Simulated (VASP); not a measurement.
**H2W8C8N: single point with PBE**

System: H2W8C8N, a slab with vacuum.

```
CELL_PARAMETERS angstrom
5.69876 0.00000 0.00000
-2.84938 4.93527 0.00000
0.00000 0.00000 17.19652
ATOMIC_POSITIONS crystal
W 0.00000 0.00000 0.05815
W 0.99712 0.99575 0.22634
W 0.00000 0.50000 0.05815
W 0.99713 0.50139 0.22635
W 0.50000 0.00000 0.05815
W 0.50618 0.00312 0.21840
W 0.50000 0.50000 0.05815
W 0.49523 0.49763 0.23220
C 0.33400 0.17051 0.13668
C 0.32331 0.11943 0.30136
C 0.33400 0.66350 0.13669
C 0.32334 0.70400 0.30136
C 0.83925 0.16962 0.13330
C 0.82229 0.16115 0.29022
C 0.82773 0.66384 0.13804
C 0.82881 0.66449 0.29668
N 0.32591 0.91303 0.36003
H 0.50883 0.00450 0.38921
H 0.15847 0.82934 0.39645
```

* Program: VASP 6.6.1
* Task: single point
* Functional: PBE
* Potentials or basis: VASP PAW PBE potentials, release 64 (W_sv, C, N, H)
* Cutoff: 520 eV
* k mesh: 3 × 3 × 1
* Occupations: gaussian, width 0.15 eV
* Spin: no spin polarisation

The largest force is 0.844 eV/Å and the band gap on the k mesh is zero (an odd number of electrons rules out a gap without spin polarisation).

Forces in eV/Å, atoms in the order of the input:
```
W    0.236 -0.138  0.024
W    0.016  0.018 -0.038
W   -0.001  0.273  0.024
W    0.021  0.007 -0.039
W   -0.098 -0.057 -0.836
W   -0.012 -0.008 -0.055
W   -0.134 -0.077  0.560
W   -0.033 -0.018 -0.011
C   -0.005  0.003  0.000
C   -0.007  0.021  0.047
C    0.000 -0.005  0.001
C    0.014 -0.022  0.047
C    0.018  0.011  0.010
C   -0.010 -0.005  0.113
C   -0.006 -0.001 -0.010
C   -0.002 -0.004  0.106
N    0.025  0.014  0.075
H   -0.020 -0.011 -0.016
H   -0.002 -0.002 -0.002
```

Levels at points of the mesh, in eV from the Fermi level:
| k point | band 72 | band 73 | band 74 | band 75 | band 76 | band 77 | band 78 | band 79 | band 80 | band 81 |
| --- | --- | --- | --- | --- | --- | --- | --- | --- | --- | --- |
| (0.00, 0.00, 0.00) | -0.58 | 0.50 | 0.57 | 0.64 | 0.74 | 0.76 | 0.94 | 1.16 | 2.23 | 2.39 |

Run time: 13 min on 1 thread of Intel(R) Xeon(R) Platinum 8259CL CPU @ 2.50GHz (Skylake/Cascade Lake), with other jobs on the host, peak memory 0.58 GiB.

Caveat: the k points lie up to 0.42 Å⁻¹ apart, too coarse for converged energies and pressures of a metal; there is no dipole correction, which matters where the two faces differ; spin-orbit coupling is left out, which moves the levels of the heavy elements; an odd number of electrons without spin polarisation forces a metal; a magnetic or distorted state may lie lower.
